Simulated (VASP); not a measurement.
Be3CdSe4, 8 atoms in the cell. The structure is tetragonal, space group I-42m (No. 121). Conventional cell: a = 5.464 Å, b = 5.464 Å, c = 10.730 Å, α = 90.00°, β = 90.00°, γ = 90.00°. Within 3.0 Å of Be (site symmetry -42m) lie 4 Se at 2.25 Å. Within 3.0 Å of Be (site symmetry -4) lie 4 Se at 2.29 Å. Cd (site symmetry -42m) has 4 Se at 2.61 Å within 3.4 Å. Se (site symmetry m) has 3 Be at 2.25 to 2.29 Å and 1 Cd at 2.61 Å within 3.0 Å. 

- Program: VASP 6.6.1
- Task: relaxation of cell and atoms
- Functional: PBE
- Potentials or basis: VASP PAW PBE potentials, release 64 (Be, Cd, Se)
- Cutoff: 600 eV
- k mesh: 6 × 6 × 6
- Occupations: gaussian, width 0.02 eV
- Spin: no spin polarisation
- Dipole correction: no
- Further INCAR settings: ALGO = Normal; EDIFF = 1e-06; IBRION = 2; EDIFFG = -0.01; NSW = 100; ISIF = 3

Potentials or basis: VASP PAW PBE potentials, release 64 (Be, Cd, Se).

Command:

```bash
$ cat potpaw_PBE.64/Be/POTCAR potpaw_PBE.64/Cd/POTCAR potpaw_PBE.64/Se/POTCAR > POTCAR
$ mpirun -np 1 vasp_std > vasp.out
```

Hardware: 1 thread of AMD EPYC 7R43 64-Core Processor (Zen 3), with other jobs on the host.

Task: How long does it take, and how much memory?

Result: Wall time 20 min on 1 thread of AMD EPYC 7R43 64-Core Processor (Zen 3), with other jobs on the host, peak memory 0.48 GiB. Counts: scf iterations 35, k points 30, ion steps 5.
